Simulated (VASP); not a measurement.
# Ti3Si8Mo (P4/mmm) in VASP: further runs, part 2 of 3

VASP 6.6.1. The steps go on from the part before.

**3. Single point, PBE**

This run uses another cell than the first one, of 15.20 Å³/atom.

INCAR

```
PREC = Accurate
ENCUT = 500
EDIFF = 1E-6
ISMEAR = 0
SIGMA = 0.1
LREAL = False
LASPH = True
NELM = 120
ALGO = Normal
ISIF = 2
LWAVE = False
LCHARG = False
GGA = PE
NBANDS = 53
GGA_COMPAT = False
```

KPOINTS

```
regular mesh
0
Gamma
  4 4 2
```

POSCAR

```
Ti3Si8Mo
1.0
    4.7284823600      0.0000000000      0.0000000000
    0.0000000000      4.7284823600      0.0000000000
    0.0000000000      0.0000000000      8.1559325400
Ti Si Mo
3 8 1
Direct
    0.0000000000      0.5000000000      0.0000000000
    0.5000000000      0.5000000000      0.5000000000
    0.5000000000      0.0000000000      0.0000000000
    0.0000000000      0.5000000000      0.6645706300
    0.0000000000      0.0000000000      0.1645706300
    0.5000000000      0.5000000000      0.1645706300
    0.5000000000      0.0000000000      0.6645706300
    0.0000000000      0.5000000000      0.3354293700
    0.0000000000      0.0000000000      0.8354293700
    0.5000000000      0.5000000000      0.8354293700
    0.5000000000      0.0000000000      0.3354293700
    0.0000000000      0.0000000000      0.5000000000
```

Potentials or basis: VASP PAW PBE potentials, release 64 (Ti_sv, Si, Mo_sv).

The run is started by

```console
$ cat potpaw_PBE.64/Ti_sv/POTCAR potpaw_PBE.64/Si/POTCAR potpaw_PBE.64/Mo_sv/POTCAR > POTCAR
$ mpirun -np 1 vasp_std > vasp.out
```

OUTCAR:

```text
PREC = Accurate
   ENCUT = 500
   EDIFF = 1E-6
   ISMEAR = 0
   LREAL = False
   LASPH = True
   NELM = 120
   ISIF = 2
   GGA = PE

 ion  position               nearest neighbor table
   1  0.000  0.500  0.000-   5 2.72   6 2.72   9 2.72  10 2.72   5 2.72   9 2.72   6 2.72  10 2.72
                             4 2.74   8 2.74
   2  0.500  0.500  0.500-   4 2.72   7 2.72   8 2.72  11 2.72   7 2.72  11 2.72   4 2.72   8 2.72
                            10 2.74   6 2.74
[... 901 lines left out ...]

 VOLUME and BASIS-vectors are now :
 -----------------------------------------------------------------------------
  energy-cutoff  :      500.00
  volume of cell :      182.35
      direct lattice vectors                 reciprocal lattice vectors
     4.728482360  0.000000000  0.000000000     0.211484346  0.000000000  0.000000000
     0.000000000  4.728482360  0.000000000     0.000000000  0.211484346  0.000000000
     0.000000000  0.000000000  8.155932540     0.000000000  0.000000000  0.122610136

 POSITION                                       TOTAL-FORCE (eV/Angst)
 -----------------------------------------------------------------------------------
      0.00000      2.36424      0.00000         0.000000     -0.000000     -0.000000
      2.36424      2.36424      4.07797         0.000000     -0.000000     -0.000000
      2.36424      0.00000      0.00000         0.000000     -0.000000     -0.000000
      0.00000      2.36424      5.42019         0.000000     -0.000000      0.152727
      0.00000      0.00000      1.34223         0.000000     -0.000000      0.264595
      2.36424      2.36424      1.34223         0.000000     -0.000000      0.401687
      2.36424      0.00000      5.42019         0.000000      0.000000      0.152727
      0.00000      2.36424      2.73574        -0.000000     -0.000000     -0.152727
      0.00000      0.00000      6.81371         0.000000     -0.000000     -0.264595
      2.36424      2.36424      6.81371        -0.000000     -0.000000     -0.401687
      2.36424      0.00000      2.73574        -0.000000      0.000000     -0.152727
      0.00000      0.00000      4.07797         0.000000     -0.000000     -0.000000
 -----------------------------------------------------------------------------------
    total drift:                                0.000000      0.000000     -0.000000

  FREE ENERGIE OF THE ION-ELECTRON SYSTEM (eV)
  ---------------------------------------------------
  free  energy   TOTEN  =       -82.2640548659 eV

  energy  without entropy=      -82.2413321858  energy(sigma->0) =      -82.25269353
```

OSZICAR:

```text
N       E                     dE             d eps       ncg     rms          rms(c)
DAV:   1     0.860088459114E+03    0.86009E+03   -0.37564E+04  1272   0.154E+03
DAV:   2     0.185688495084E+02   -0.84152E+03   -0.81503E+03  1277   0.465E+02
DAV:   3    -0.799650039356E+02   -0.98534E+02   -0.94116E+02  1904   0.139E+02
DAV:   4    -0.891909478567E+02   -0.92259E+01   -0.91492E+01  1904   0.359E+01
DAV:   5    -0.897343906509E+02   -0.54344E+00   -0.54299E+00  1856   0.758E+00    0.260E+01
DAV:   6    -0.838271326256E+02    0.59073E+01   -0.72663E+01  1739   0.411E+01    0.105E+01
DAV:   7    -0.832472241517E+02    0.57991E+00   -0.27833E+01  1724   0.250E+01    0.781E+00
DAV:   8    -0.824844101235E+02    0.76281E+00   -0.38600E+00  1704   0.833E+00    0.505E+00
DAV:   9    -0.823386535665E+02    0.14576E+00   -0.14877E+00  1907   0.602E+00    0.244E+00
DAV:  10    -0.822678094680E+02    0.70844E-01   -0.32759E-01  1707   0.265E+00    0.115E+00
DAV:  11    -0.822631955571E+02    0.46139E-02   -0.53247E-02  1611   0.110E+00    0.555E-01
DAV:  12    -0.822641229651E+02   -0.92741E-03   -0.90235E-03  1747   0.450E-01    0.243E-01
DAV:  13    -0.822640506515E+02    0.72314E-04   -0.22820E-03  1702   0.244E-01    0.667E-02
DAV:  14    -0.822640593690E+02   -0.87175E-05   -0.30562E-04  1776   0.880E-02    0.288E-02
DAV:  15    -0.822640542472E+02    0.51218E-05   -0.38323E-05  1896   0.309E-02    0.699E-03
DAV:  16    -0.822640548659E+02   -0.61869E-06   -0.38727E-06  1512   0.940E-03
   1 F= -.82264055E+02 E0= -.82252694E+02  d E =-.227227E-01
```

stdout:

```text
POSCAR found type information on POSCAR TiSiMo
 POSCAR found :  3 types and      12 ions
 scaLAPACK will be used
 LDA part: xc-table for (Slater+PW92), standard interpolation
 POSCAR, INCAR and KPOINTS ok, starting setup
 FFT: planning ... GRIDC
 FFT: planning ... GRID_SOFT
 FFT: planning ... GRID
 WAVECAR not read
 entering main loop
```

Wall time 3.2 min (1 thread of Intel Xeon 8259CL, shared host); peak memory 0.31 GiB.

What came out:

```
Free energy            : -82.2641 eV
Pressure               : -9.3 GPa
Largest force          : 0.402 eV/Å
Band gap on the k mesh : zero (bands 41 and 42 overlap by 1.27 eV)
```

Forces on the atoms (eV/Å):
```
Ti   0.000  0.000  0.000
Ti   0.000  0.000  0.000
Ti   0.000  0.000  0.000
Si   0.000  0.000  0.153
Si   0.000  0.000  0.265
Si   0.000  0.000  0.402
Si   0.000  0.000  0.153
Si   0.000  0.000 -0.153
Si   0.000  0.000 -0.265
Si   0.000  0.000 -0.402
Si   0.000  0.000 -0.153
Mo   0.000  0.000  0.000
```

Stress tensor (GPa, compression positive):
```
-10.55   0.00   0.00
  0.00 -10.55   0.00
  0.00   0.00  -6.69
```

Caveat: the k points lie up to 0.39 Å⁻¹ apart, too coarse for converged energies and pressures of a metal.

**4. Relaxation of cell and atoms, PBE**

This run uses another cell than the first one, of 15.20 Å³/atom.

INCAR

```
ALGO     = Normal         # electronic algorithm
EDIFF    = 1E-7           # SCF threshold, eV
EDIFFG   = -0.04          # ionic threshold
ENCUT    = 500            # plane-wave cutoff, eV
GGA      = PE             # functional
GGA_COMPAT= False        
IBRION   = 2              # ionic algorithm
ISIF     = 3              # what is computed and relaxed
ISMEAR   = 0              # smearing method
LASPH    = True           # aspherical terms in the spheres
LCHARG   = False          # write CHGCAR
LREAL    = False          # projectors in reciprocal space
LWAVE    = False          # write WAVECAR
NELM     = 120            # most SCF steps
NELMIN   = 4            
NSW      = 90             # ionic steps
PREC     = Accurate       # precision mode
SIGMA    = 0.1            # smearing width, eV
```

KPOINTS

```
k-points
0
Gamma
  4 4 2
```

POSCAR is that of step 3.

Potentials or basis: VASP PAW PBE potentials, release 64 (Ti_sv, Si, Mo_sv).

The run is started by

```console
$ cat potpaw_PBE.64/Ti_sv/POTCAR potpaw_PBE.64/Si/POTCAR potpaw_PBE.64/Mo_sv/POTCAR > POTCAR
$ mpirun -np 1 vasp_std > vasp.out
```

OUTCAR:

```text
EDIFF = 1E-7
   EDIFFG = -0.04
   ENCUT = 500
   GGA = PE
   IBRION = 2
   ISIF = 3
   ISMEAR = 0
   LASPH = True
   LREAL = False
   NELM = 120
   NELMIN = 4
   NSW = 90
   PREC = Accurate

 ion  position               nearest neighbor table
   1  0.000  0.500  0.000-   5 2.72   6 2.72   9 2.72  10 2.72   5 2.72   9 2.72   6 2.72  10 2.72
                             4 2.74   8 2.74
   2  0.500  0.500  0.500-   4 2.72   7 2.72   8 2.72  11 2.72   7 2.72  11 2.72   4 2.72   8 2.72
                            10 2.74   6 2.74
   3  0.500  0.000  0.000-   5 2.72   6 2.72   9 2.72  10 2.72   6 2.72  10 2.72   5 2.72   9 2.72
                             7 2.74  11 2.74
   4  0.000  0.500  0.665-   8 2.68   2 2.72  12 2.72  12 2.72   2 2.72   1 2.74   9 2.74  10 2.74
                             9 2.74  10 2.74
   5  0.000  0.000  0.165-   9 2.68   3 2.72   1 2.72   1 2.72   3 2.72  12 2.74  11 2.74   8 2.74
                             8 2.74  11 2.74
   6  0.500  0.500  0.165-  10 2.68   3 2.72   1 2.72   3 2.72   1 2.72   2 2.74   8 2.74  11 2.74
                            11 2.74   8 2.74
   7  0.500  0.000  0.665-  11 2.68   2 2.72  12 2.72   2 2.72  12 2.72   3 2.74   9 2.74  10 2.74
                             9 2.74  10 2.74
   8  0.000  0.500  0.335-   4 2.68   2 2.72  12 2.72  12 2.72   2 2.72   1 2.74   5 2.74   6 2.74
                             5 2.74   6 2.74
   9  0.000  0.000  0.835-   5 2.68   3 2.72   1 2.72   1 2.72   3 2.72  12 2.74   7 2.74   4 2.74
                             4 2.74   7 2.74
  10  0.500  0.500  0.835-   6 2.68   3 2.72   1 2.72   3 2.72   1 2.72   2 2.74   4 2.74   7 2.74
                             7 2.74   4 2.74
  11  0.500  0.000  0.335-   7 2.68   2 2.72  12 2.72   2 2.72  12 2.72   3 2.74   5 2.74   6 2.74
                             5 2.74   6 2.74
  12  0.000  0.000  0.500-   4 2.72   7 2.72   8 2.72  11 2.72   4 2.72   8 2.72   7 2.72  11 2.72
                             9 2.74   5 2.74

  LATTYP: Found a simple tetragonal cell.
 ALAT       =     4.7284823600
 C/A-ratio  =     1.7248520601

  Lattice vectors:

 A1 = (   4.7284823600,   0.0000000000,   0.0000000000)
 A2 = (   0.0000000000,   4.7284823600,   0.0000000000)
 A3 = (   0.0000000000,   0.0000000000,   8.1559325400)

Analysis of symmetry for initial positions (statically):
=====================================================================
 Subroutine PRICEL returns:
 Original cell was already a primitive cell.

 Routine SETGRP: Setting up the symmetry group for a
 simple tetragonal supercell.

[... 173 lines left out ...]
  free energy    TOTEN  =       -82.26405484 eV

  energy without entropy =      -82.24133072  energy(sigma->0) =      -82.25269278

------------------------ aborting loop because EDIFF is reached ----------------------------------------

  FORCE on cell =-STRESS in cart. coord.  units (eV):
  Direction    XX          YY          ZZ          XY          YZ          ZX
  --------------------------------------------------------------------------------------
  -------------------------------------------------------------------------------------
  Total      -11.9971459    -11.9971459     -7.6055960      0.0000000      0.0000000     -0.0000000
  in kB     -105.4074607   -105.4074607    -66.8231068      0.0000000      0.0000000     -0.0000000
  external PRESSURE =     -92.5460094 kB  Pullay stress =       0.0000000 kB
[... 79 lines left out ...]
--------------------------------------- Ionic step        3  -------------------------------------------

 number of electron      82.0000011 magnetization

 E-fermi :   9.9805     XC(G=0): -11.8324

 val. band max:        9.9435705969   @ k =   0.5000   0.0000   0.5000
 cond. band min:       9.9926824946   @ k =   0.5000   0.0000   0.5000
 fundamental gap:      0.0491118977
 Fermi energy:         9.9804618619

 k-point     1 :       0.0000    0.0000    0.0000
  band No.  band energies     occupation
      1     -50.3307      2.00000
      2     -46.0176      2.00000
      3     -45.9381      2.00000
      4     -45.9151      2.00000
      5     -24.4704      2.00000
      6     -24.4704      2.00000
[... 652 lines left out ...]
  FREE ENERGIE OF THE ION-ELECTRON SYSTEM (eV)
  ---------------------------------------------------
  free  energy   TOTEN  =       -82.6979666100 eV

  energy  without entropy=      -82.6774365487  energy(sigma->0) =      -82.68770158

[... ionic steps 4 to 11 ...]

--------------------------------------- Ionic step       12  -------------------------------------------

 number of electron      82.0000015 magnetization

------------------------ aborting loop because EDIFF is reached ----------------------------------------
[... 87 lines left out ...]
--------------------------------------- Ionic step       14  -------------------------------------------

 number of electron      82.0000018 magnetization

 Free energy of the ion-electron system (eV)
  ---------------------------------------------------
  ext. energy  EPLUGINS =         0.00000000
  ---------------------------------------------------
  free energy    TOTEN  =       -82.83093696 eV

  energy without entropy =      -82.80275516  energy(sigma->0) =      -82.81684606

 E-fermi :  10.1510     XC(G=0): -11.8274

 val. band max:       10.1330941517   @ k =   0.5000   0.5000   0.5000
 cond. band min:      10.1645639099   @ k =   0.5000   0.0000   0.0000
 fundamental gap:      0.0314697582
 Fermi energy:        10.1510098767

 k-point     1 :       0.0000    0.0000    0.0000
  band No.  band energies     occupation
      1     -50.2417      2.00000
      2     -46.1332      2.00000
      3     -46.1071      2.00000
      4     -45.8365      2.00000
      5     -24.4158      2.00000
      6     -24.3669      2.00000
[... 652 lines left out ...]
  FREE ENERGIE OF THE ION-ELECTRON SYSTEM (eV)
  ---------------------------------------------------
  free  energy   TOTEN  =       -82.8309369607 eV

  energy  without entropy=      -82.8027551606  energy(sigma->0) =      -82.81684606

 reached required accuracy - stopping structural energy minimisation
```

OSZICAR:

```text
N       E                     dE             d eps       ncg     rms          rms(c)
DAV:   1     0.885665438563E+03    0.88567E+03   -0.38061E+04  1176   0.167E+03
DAV:   2     0.270940413633E+02   -0.85857E+03   -0.83915E+03  1177   0.501E+02
DAV:   3    -0.790671670068E+02   -0.10616E+03   -0.10251E+03  1779   0.150E+02
[... 189 lines left out ...]
DAV:   6    -0.828309336116E+02   -0.81209E-05   -0.65409E-05  1555   0.294E-02    0.177E-02
DAV:   7    -0.828309367714E+02   -0.31598E-05   -0.61929E-06  1592   0.102E-02    0.100E-02
DAV:   8    -0.828309377809E+02   -0.10095E-05   -0.78311E-06  1619   0.122E-02    0.501E-03
DAV:   9    -0.828309369873E+02    0.79356E-06   -0.41564E-06  1709   0.690E-03    0.147E-03
DAV:  10    -0.828309369607E+02    0.26595E-07   -0.54366E-07  1273   0.262E-03
  14 F= -.82830937E+02 E0= -.82816846E+02  d E =-.505903E-03
```

CONTCAR:

```text
Ti3Si8Mo
   1.00000000000000
     4.5387375873989120   -0.0000000000000000   -0.0000000000000000
    -0.0000000000000000    4.5387375873989120   -0.0000000000000000
     0.0000000000000000    0.0000000000000000    8.2200093140221604
  Ti              Si              Mo
     3     8     1
Direct
     0.0000000000000000    0.5000000000000000    0.0000000000000000
     0.5000000000000000    0.5000000000000000    0.5000000000000000
     0.5000000000000000    0.0000000000000000    0.0000000000000000
     0.0000000000000000    0.5000000000000000    0.6657854893434638
     0.0000000000000000    0.0000000000000000    0.1699753726902255
     0.5000000000000000    0.5000000000000000    0.1847144094487953
     0.5000000000000000    0.0000000000000000    0.6657854893434638
     0.0000000000000000    0.5000000000000000    0.3342145106565363
     0.0000000000000000    0.0000000000000000    0.8300246273097746
     0.5000000000000000    0.5000000000000000    0.8152855905512048
     0.5000000000000000    0.0000000000000000    0.3342145106565363
     0.0000000000000000    0.0000000000000000    0.5000000000000000

  0.00000000E+00  0.00000000E+00  0.00000000E+00
  0.00000000E+00  0.00000000E+00  0.00000000E+00
  0.00000000E+00  0.00000000E+00  0.00000000E+00
  0.00000000E+00  0.00000000E+00  0.00000000E+00
  0.00000000E+00  0.00000000E+00  0.00000000E+00
  0.00000000E+00  0.00000000E+00  0.00000000E+00
  0.00000000E+00  0.00000000E+00  0.00000000E+00
  0.00000000E+00  0.00000000E+00  0.00000000E+00
  0.00000000E+00  0.00000000E+00  0.00000000E+00
  0.00000000E+00  0.00000000E+00  0.00000000E+00
  0.00000000E+00  0.00000000E+00  0.00000000E+00
  0.00000000E+00  0.00000000E+00  0.00000000E+00
```

Run time: 28 min. Hardware: 1 thread of Intel Xeon 8259CL, shared host; peak memory 0.33 GiB.

What came out:

```yaml
Free_energy: -82.8309 eV
Relaxed_volume: 14.11 Å³/atom
Relaxed_cell: a = 4.539 Å, b = 4.539 Å, c = 8.220 Å, α = 90.00°, β = 90.00°, γ = 90.00°
Space_group_after_relaxing_to_0.1_Å: P4/mmm (No. 123)
Energy_gained_by_relaxing: 47.2 meV/atom
Ionic_steps: 14
Pressure_after_relaxing: -0.1 GPa
Largest_force_after_relaxing: 0.017 eV/Å
Band_gap_on_the_k_mesh: zero (bands 41 and 42 overlap by 1.32 eV)
```

Forces on the atoms (eV/Å):
```
Ti   0.000  0.000  0.000
Ti   0.000  0.000  0.000
Ti   0.000  0.000  0.000
Si   0.000  0.000 -0.001
Si   0.000  0.000 -0.003
Si   0.000  0.000 -0.017
Si   0.000  0.000 -0.001
Si   0.000  0.000  0.001
Si   0.000  0.000  0.003
Si   0.000  0.000  0.017
Si   0.000  0.000  0.001
Mo   0.000  0.000  0.000
```

Step by step:
```
step  energy change (eV)  largest force (eV/Å)  pressure (GPa)  volume (Å³)
   1              0.0000                0.4018           -9.25       182.35
   2             -0.1843                0.5455            9.96       160.14
   3             -0.4339                0.4848            0.49       169.17
   4             -0.4889                0.4350            0.19       169.13
   5             -0.5168                0.4272           -0.02       169.06
   6             -0.4793                0.2986           -0.25       168.87
   7             -0.5211                0.4021           -0.10       169.03
   8             -0.5429                0.2339            0.20       168.75
   9             -0.5480                0.2062            0.47       168.54
  10             -0.5613                0.1342           -0.52       169.71
  11             -0.5617                0.1195           -0.71       169.95
  12             -0.5638                0.0654            0.78       168.41
  13             -0.5664                0.0546            0.13       169.06
  14             -0.5669                0.0173           -0.11       169.33
```

Final structure:
```
Ti Si Mo
1.0
     4.53874    0.00000    0.00000
     0.00000    4.53874    0.00000
     0.00000    0.00000    8.22001
Ti Si Mo
3 8 1
Cartesian
  0.0000 2.2694 0.0000
  2.2694 2.2694 4.1100
  2.2694 0.0000 0.0000
  0.0000 2.2694 5.4728
  0.0000 0.0000 1.3972
  2.2694 2.2694 1.5184
  2.2694 0.0000 5.4728
  0.0000 2.2694 2.7472
  0.0000 0.0000 6.8228
  2.2694 2.2694 6.7017
  2.2694 0.0000 2.7472
  0.0000 0.0000 4.1100
```

Levels at points of the mesh, in eV from the Fermi level:
```
           k point  band 36  band 37  band 38  band 39  band 40  band 41  band 42  band 43  band 44  band 45
(0.00, 0.00, 0.00)    -0.94    -0.70    -0.61    -0.53    -0.53     0.31     0.31     1.08     1.08     1.75
(0.50, 0.00, 0.00)    -1.17    -0.70    -0.63    -0.62     0.01     0.11     0.21     0.23     0.78     1.31
(0.50, 0.50, 0.00)    -1.04    -1.04    -0.22     0.08     0.08     0.64     0.64     1.27     1.28     2.62
(0.00, 0.00, 0.50)    -0.84    -0.81    -0.68    -0.65    -0.65    -0.38    -0.38     0.73     1.18     1.77
(0.50, 0.00, 0.50)    -1.23    -1.08    -1.08    -0.98    -0.37    -0.30    -0.22    -0.15     0.16     2.09
(0.50, 0.50, 0.50)    -0.63    -0.63    -0.27    -0.02    -0.02     0.94     0.94     1.42     1.50     3.03
```

Caveat: the k points lie up to 0.38 Å⁻¹ apart in the final cell, too coarse for converged energies and pressures of a metal.

(Part 2 of 3 ends here.)
